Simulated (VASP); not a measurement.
**Li2ICl: single point with r2SCAN**

Crystal: Li2ICl.

```xyz
4
Lattice="2.0302 1.1721 6.5502 -2.0302 1.1721 6.5502 0.0000 -2.3443 6.5502" Properties=species:S:1:pos:R:3 pbc="T T T"
Cl    2.0302    1.1721    6.5502
I     0.0000    0.0000    9.8253
Li    0.0000    0.0000    5.1138
Li    0.0000    0.0000   14.5368
```

| Item | Value |
| --- | --- |
| Program | VASP 6.6.1 |
| Task | single point |
| Functional | r2SCAN |
| Potentials or basis | VASP PAW PBE potentials, release 64 (Cl, I, Li_sv) |
| Cutoff | 520 eV |
| k mesh | 6 × 6 × 6 |
| Occupations | gaussian, width 0.01 eV |
| Spin | no spin polarisation |

```
Largest force          : 0.024 eV/Å
Band gap on the k mesh : 4.04 eV
```

Forces on the atoms (eV/Å):
```
Cl   0.000  0.000  0.000
I    0.000  0.000  0.000
Li   0.000  0.000 -0.024
Li   0.000  0.000  0.024
```

Levels at points of the mesh, in eV from the valence-band top:
```
           k point  band 6  band 7  band 8  band 9  band 10  band 11  band 12  band 13  band 14  band 15
(0.00, 0.00, 0.00)   -2.45   -2.45   -1.14    0.00     0.00     4.04     5.71     7.20     7.20     9.37
(0.50, 0.00, 0.00)   -3.08   -2.91   -2.80   -1.76    -0.82     5.68     6.28     6.79     7.82     8.50
(0.50, 0.50, 0.00)   -3.66   -2.85   -2.28   -1.14    -0.70     4.89     5.41     6.21     7.29     7.71
(0.50, 0.50, 0.50)   -2.45   -2.45   -2.32   -0.02    -0.02     4.91     6.14     8.05     8.23     8.23
```

It took 19 min on 1 thread of Intel Xeon 8481C, on a shared host, peak memory 0.47 GiB.

Caveat: the PAW data sets were made with another functional, which shifts forces and pressure a little; spin-orbit coupling is left out, which moves the levels of the heavy elements. A k mesh can miss the band edges.
